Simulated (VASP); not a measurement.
Input of a VASP 6.6.1 run:

INCAR

```
  ALGO = Normal
  EDIFF = 1E-6
  ENCUT = 600
  GGA = PE
  GGA_COMPAT = F
  ISIF = 2
  ISMEAR = 0
  LASPH = T
  LCHARG = F
  LREAL = F
  LWAVE = F
  NBANDS = 15
  NELM = 120
  PREC = Accurate
  SIGMA = 0.05
```

File KPOINTS:

```
k-points
0
Gamma
  8 8 8
```

The input POSCAR:

```
SrO
1.0
    0.0000000000      2.5663000000      2.5663000000
    2.5663000000      0.0000000000      2.5663000000
    2.5663000000      2.5663000000      0.0000000000
Sr O
1 1
Direct
    0.5000000000      0.5000000000      0.5000000000
    0.0000000000      0.0000000000      0.0000000000
```

Potentials or basis: VASP PAW PBE potentials, release 64 (Sr_sv, O).

Command:

```sh
$ cat potpaw_PBE.64/Sr_sv/POTCAR potpaw_PBE.64/O/POTCAR > POTCAR
$ mpirun -np 1 vasp_std > vasp.out
```

What does it give for the pressure?

3.8 GPa.

What does it give for the band gap on the k mesh?

3.26 eV (least direct gap 3.35 eV).

Caveat: the cell stands under pressure. A k mesh can miss the band edges.

Run time: the PBE single point behind this (2 atoms in its input) took 24 s on one MPI rank of Intel Xeon (Emerald Rapids). The host was shared, so the time is rough.
